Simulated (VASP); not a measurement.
# Al3Si in VASP: single point with PBE

Aim: the single point of Al3Si with PBE.

Program: VASP 6.6.1. These are calculated values, not measurements. Logs are shortened: lines on timing, memory, paths and dates and some standing lists are left out, and cuts for length are marked.

### Step 1. The cell of the first run

The cell holds a slab with vacuum, 4 atoms: a = 2.857 Å, b = 2.857 Å, c = 19.675 Å, α = 90.00°, β = 90.00°, γ = 90.00°.

### Step 2. Single point, PBE

INCAR

```
PREC     = Accurate       # precision mode
ENCUT    = 400            # plane-wave cutoff, eV
EDIFF    = 1E-6           # SCF threshold, eV
ISMEAR   = 0              # smearing method
SIGMA    = 0.1            # smearing width, eV
LREAL    = False          # projectors in reciprocal space
LASPH    = True           # aspherical terms in the spheres
NELM     = 120            # most SCF steps
ALGO     = Normal         # electronic algorithm
ISIF     = 2              # what is computed and relaxed
LWAVE    = False          # write WAVECAR
LCHARG   = True           # write CHGCAR
LDIPOL   = True         
IDIPOL   = 3            
DIPOL    = 0.5 0.5 0.364
GGA      = PE             # functional
LELF     = True           # ELF
LVHAR    = True         
LVACPOTAV= True         
NBANDS   = 14             # bands
GGA_COMPAT= False        
NELMDL   = -8
```

KPOINTS

```
Automatic mesh
0
Gamma
  9 9 1
```

POSCAR

```
Al3Si
1.0
    2.8567582919      0.0000000000      0.0000000000
    0.0000000000      2.8567582919      0.0000000000
    0.0000000000      0.0000000000     19.6746954090
Al Si
3 1
Direct
    0.5000000000      0.5000000000      0.2033068323
    0.0000000000      0.0000000000      0.3092728581
    0.5000000000      0.5000000000      0.4154928571
    0.6666666667      0.8333333333      0.5293178328
```

Potentials or basis: VASP PAW PBE potentials, release 64 (Al, Si).

On the command line:

```console
$ cat potpaw_PBE.64/Al/POTCAR potpaw_PBE.64/Si/POTCAR > POTCAR
$ mpirun -np 1 vasp_std > vasp.out
```

OUTCAR:

```text
PREC = Accurate
   ENCUT = 400
   EDIFF = 1E-6
   ISMEAR = 0
   LREAL = False
   LASPH = True
   NELM = 120
   ISIF = 2
   GGA = PE
   NELMDL = -8

 ion  position               nearest neighbor table
   1  0.500  0.500  0.203-   2 2.90   2 2.90   2 2.90   2 2.90
   2  0.000  0.000  0.309-   1 2.90   1 2.90   1 2.90   1 2.90   3 2.91   3 2.91   3 2.91   3 2.91

   3  0.500  0.500  0.415-   4 2.48   2 2.91   2 2.91   2 2.91   2 2.91   4 2.98
   4  0.667  0.833  0.529-   3 2.48   3 2.98

  LATTYP: Found a simple tetragonal cell.
 ALAT       =     2.8567582919
 C/A-ratio  =     6.8870703779

  Lattice vectors:

 A1 = (   2.8567582919,   0.0000000000,   0.0000000000)
 A2 = (   0.0000000000,   2.8567582919,   0.0000000000)
 A3 = (   0.0000000000,   0.0000000000,  19.6746954090)

Analysis of symmetry for initial positions (statically):
=====================================================================
 Subroutine PRICEL returns:
 Original cell was already a primitive cell.

 Routine SETGRP: Setting up the symmetry group for a
 simple tetragonal supercell.

 Subroutine GETGRP returns: Found  1 space group operations
 (whereof  1 operations were pure point group operations)
 out of a pool of 16 trial point group operations.

The static configuration has the point symmetry C_1 .

Analysis of symmetry for dynamics (positions and initial velocities):
=====================================================================
 Subroutine PRICEL returns:
 Original cell was already a primitive cell.

 Routine SETGRP: Setting up the symmetry group for a
 simple tetragonal supercell.

 Subroutine GETGRP returns: Found  1 space group operations
 (whereof  1 operations were pure point group operations)
 out of a pool of 16 trial point group operations.

The dynamic configuration has the point symmetry C_1 .

 Subroutine INISYM returns: Found  1 space group operations
 (whereof  1 operations are pure point group operations),
 and found     1 'primitive' translations

----------------------------------------------------------------------------------------

                                     Primitive cell

  volume of cell :     160.5665

  direct lattice vectors                    reciprocal lattice vectors
     2.856758292  0.000000000  0.000000000     0.350047116  0.000000000  0.000000000
     0.000000000  2.856758292  0.000000000     0.000000000  0.350047116  0.000000000
     0.000000000  0.000000000 19.674695409     0.000000000  0.000000000  0.050826708

  length of vectors
     2.856758292  2.856758292 19.674695409     0.350047116  0.350047116  0.050826708

  position of ions in fractional coordinates (direct lattice)
     0.500000000  0.500000000  0.203306832
     0.000000000  0.000000000  0.309272858
     0.500000000  0.500000000  0.415492857
     0.666666667  0.833333333  0.529317833

  ion indices of the primitive-cell ions
   primitive index   ion index
                 1           1
                 2           2
                 3           3
                 4           4

----------------------------------------------------------------------------------------

 KPOINTS: Automatic mesh

Automatic generation of k-mesh.
 Grid dimensions read from file:
 generate k-points for:    9    9    1

 Generating k-lattice:

  Cartesian coordinates                     Fractional coordinates (reciprocal lattice)
     0.038894124  0.000000000  0.000000000     0.111111111  0.000000000  0.000000000
     0.000000000  0.038894124  0.000000000     0.000000000  0.111111111  0.000000000
     0.000000000  0.000000000  0.050826708     0.000000000  0.000000000  1.000000000

  Length of vectors
     0.038894124  0.038894124  0.050826708

  Shift w.r.t. Gamma in fractional coordinates (k-lattice)
     0.000000000  0.000000000  0.000000000

 Subroutine IBZKPT returns following result:
 ===========================================

 Found     41 irreducible k-points:

 Following reciprocal coordinates:
            Coordinates               Weight
  0.000000  0.000000  0.000000      1.000000
  0.111111  0.000000  0.000000      2.000000
  0.000000  0.111111  0.000000      2.000000
  0.222222  0.000000  0.000000      2.000000
  0.000000  0.222222  0.000000      2.000000
  0.333333  0.000000  0.000000      2.000000
[... 16 lines left out ...]
  0.111111  0.444444  0.000000      2.000000
  0.222222  0.222222  0.000000      2.000000
 [... further k-points ...]
   k-points           NKPTS =     41   k-points in BZ     NKDIM =     41   number of bands    NBANDS=     14
   number of dos      NEDOS =    301   number of ions     NIONS =      4
   total plane-waves  NPLWV =  51200
   dimension x,y,z NGX =    20 NGY =   20 NGZ =  128
   dimension x,y,z NGXF=    40 NGYF=   40 NGZF=  256
   ions per type =               3   1
   NGX,Y,Z   is equivalent  to a cutoff of  11.64, 11.64, 10.82 a.u.
   NGXF,Y,Z  is equivalent  to a cutoff of  23.28, 23.28, 21.63 a.u.
 SYSTEM =  unknown system
   PREC   = accura    normal or accurate (medium, high low for compatibility)
   ISTART =      0    job   : 0-new  1-cont  2-samecut
   ICHARG =      2    charge: 1-file 2-atom 10-const
   ISPIN  =      1    spin polarized calculation?
   LNONCOLLINEAR =      F non collinear calculations
   LSORBIT =      F    spin-orbit coupling
   LASPH  =      T    aspherical Exc in radial PAW
   ENCUT  =  400.0 eV  29.40 Ry    5.42 a.u.   4.66  4.66 32.08*2*pi/ulx,y,z
   NELM   =    120;   NELMIN=  2; NELMDL= -8     # of ELM steps
   EDIFF  = 0.1E-05   stopping-criterion for ELM
   LREAL  =      F    real-space projection
   EDIFFG = 0.1E-04   stopping-criterion for IOM
   NSW    =      0    number of steps for IOM
   IBRION =     -1    ionic relax: 0-MD 1-quasi-New 2-CG
   NFREE  =      0    steps in history (QN), initial steepest desc. (CG)
   ISIF   =      2    stress and relaxation
   ISYM   =      2    0-nonsym 1-usesym 2-fastsym
   POTIM  = 0.5000    time-step for ionic-motion
   TEBEG  =    0.0;   TEEND  =   0.0 temperature during run
   PSTRESS=    0.0 pullay stress
   NELECT =      13.0000    total number of electrons
   NUPDOWN=      -1.0000    fix difference up-down
   EMIN   =  10.00;   EMAX   =-10.00  energy-range for DOS
   EFERMI =   0.00;   METHOD = LEGACY
   ISMEAR =     0;   SIGMA  =   0.10  broadening in eV -4-tet -1-fermi 0-gaus
   EFERMI_NEDOS =   21; number of points for ismear=-14 and -15
   IALGO  =     38    algorithm
   IMIX   =      4    mixing-type and parameters
     AMIX     =   0.40;   BMIX     =  1.00
     AMIX_MAG =   1.60;   BMIX_MAG =  1.00
  volume/ion in A,a.u.               =      40.14       270.89
  Fermi-wavevector in a.u.,A,eV,Ry     =   0.708224  1.338350  6.824437  0.501582
  Thomas-Fermi vector in A             =   1.794483
   LORBIT       =      0    0 simple, 1 ext, 2 COOP (PROOUT), +10 PAW based schemes
   GGA     = PE    functional components
   LHFCALC =     F    Hartree Fock is set to
   AEXX    =    0.0000 exact exchange contribution
   IVDW    =     0    specifies the selected vdW correction
   LEPSILON=     F    determine dielectric tensor
   LRPA    =     F    only Hartree local field effects (RPA)
 non-spin polarized calculation
 Gauss-broadening in eV      SIGMA  =   0.10
  energy-cutoff  :      400.00
  volume of cell :      160.57
 maximum number of plane-waves:      2959
   NGX =  9   NGY =  9   NGZ = 65

 dipolmoment           0.000000      0.000000     -0.016262 electrons x Angstroem

 number of electron      13.0000000 magnetization

 dipolmoment           0.000000      0.000000      0.019367 electrons x Angstroem

 Free energy of the ion-electron system (eV)
  ---------------------------------------------------
  ext. energy  EPLUGINS =         0.00000000
  ---------------------------------------------------
  free energy    TOTEN  =       -15.12817039 eV

  energy without entropy =      -15.11185008  energy(sigma->0) =      -15.12001024

 E-fermi :   0.8479     XC(G=0):  -5.2823

 val. band max:        0.8351955754   @ k =   0.0000   0.4444   0.0000
 cond. band min:       0.8494299969   @ k =  -0.4444   0.4444   0.0000
 fundamental gap:      0.0142344215
 Fermi energy:         0.8478513994

 k-point     1 :       0.0000    0.0000    0.0000
  band No.  band energies     occupation
      1      -9.9915      2.00000
      2      -9.0537      2.00000
      3      -7.0043      2.00000
      4      -4.1614      2.00000
      5      -1.8117      2.00000
      6       1.5013      0.00000
      7       4.0156      0.00000
      8       5.2251      0.00000
      9       5.5479      0.00000
     10       6.2485      0.00000
     11       6.4785      0.00000
     12       6.9549      0.00000
     13       7.1391      0.00000
     14       7.2539      0.00000

 k-point     2 :       0.1111    0.0000    0.0000
  band No.  band energies     occupation
      1      -9.7765      2.00000
      2      -8.8376      2.00000
      3      -6.7871      2.00000
      4      -3.9484      2.00000
      5      -1.6140      2.00000
      6       1.6887      0.00000
      7       3.6722      0.00000
      8       4.2475      0.00000
      9       4.4557      0.00000
     10       5.4790      0.00000
     11       5.7502      0.00000
     12       6.2097      0.00000
     13       6.6531      0.00000
     14       7.3541      0.00000
[... 343 lines left out ...]
      1      -6.5133      2.00000
      2      -5.5080      2.00000
      3      -4.0815      2.00000
      4      -3.5351      2.00000
      5      -2.9876      2.00000
      6      -1.4538      2.00000
      7      -0.5326      2.00000
      8       1.0335      0.00865
      9       2.1070      0.00000
     10       3.7307      0.00000
     11       5.3204      0.00000
     12       6.4429      0.00000
     13       7.1474      0.00000
     14       7.6748      0.00000

 k-point    24 :       0.2222    0.2222    0.0000
  band No.  band energies     occupation
      1      -8.2780      2.00000
      2      -7.3303      2.00000
      3      -5.2779      2.00000
      4      -2.4767      2.00000
      5      -0.2539      2.00000
      6       0.9559      0.12654
      7       1.6672      0.00000
      8       2.0848      0.00000
      9       2.9056      0.00000
     10       3.2946      0.00000
     11       3.6563      0.00000
     12       5.0516      0.00000
     13       5.7765      0.00000
     14       6.2855      0.00000

 [... further k-points ...]

------------------------ aborting loop because EDIFF is reached ----------------------------------------

  FORCE on cell =-STRESS in cart. coord.  units (eV):
  Direction    XX          YY          ZZ          XY          YZ          ZX
  --------------------------------------------------------------------------------------
  -------------------------------------------------------------------------------------
  Total       -3.4874589     -2.8525302     -0.6373968      0.3174271      0.3758128      0.0388560
  in kB      -34.7988321    -28.4633374     -6.3601216      3.1673759      3.7499647      0.3877164
  external PRESSURE =     -23.2074304 kB  Pullay stress =       0.0000000 kB

 VOLUME and BASIS-vectors are now :
 -----------------------------------------------------------------------------
  energy-cutoff  :      400.00
  volume of cell :      160.57
      direct lattice vectors                 reciprocal lattice vectors
     2.856758292  0.000000000  0.000000000     0.350047116  0.000000000  0.000000000
     0.000000000  2.856758292  0.000000000     0.000000000  0.350047116  0.000000000
     0.000000000  0.000000000 19.674695409     0.000000000  0.000000000  0.050826708

 POSITION                                       TOTAL-FORCE (eV/Angst)
 -----------------------------------------------------------------------------------
      1.42838      1.42838      4.00000        -0.006739     -0.004887      0.060115
      0.00000      0.00000      6.08485         0.060375      0.078061      0.154806
      1.42838      1.42838      8.17470        -0.114953     -0.304987     -0.192127
      1.90451      2.38063     10.41417         0.061317      0.231813     -0.022795
 -----------------------------------------------------------------------------------
    total drift:                               -0.000040     -0.000045      0.000014

  FREE ENERGIE OF THE ION-ELECTRON SYSTEM (eV)
  ---------------------------------------------------
  free  energy   TOTEN  =       -15.1281703945 eV

  energy  without entropy=      -15.1118500779  energy(sigma->0) =      -15.12001024

 vacuum level on the upper side and lower side of the slab         5.429         5.000
```

Run time: 2.2 min. Hardware: 1 thread of Intel Xeon 8481C, shared host; peak memory 0.24 GiB.

Results:

- Free energy: -15.1282 eV
- Largest force: 0.378 eV/Å
- Band gap on the k mesh: zero (an odd number of electrons rules out a gap without spin polarisation)

Forces on the atoms (eV/Å):
```
Al  -0.007 -0.005  0.060
Al   0.060  0.078  0.155
Al  -0.115 -0.305 -0.192
Si   0.061  0.232 -0.023
```
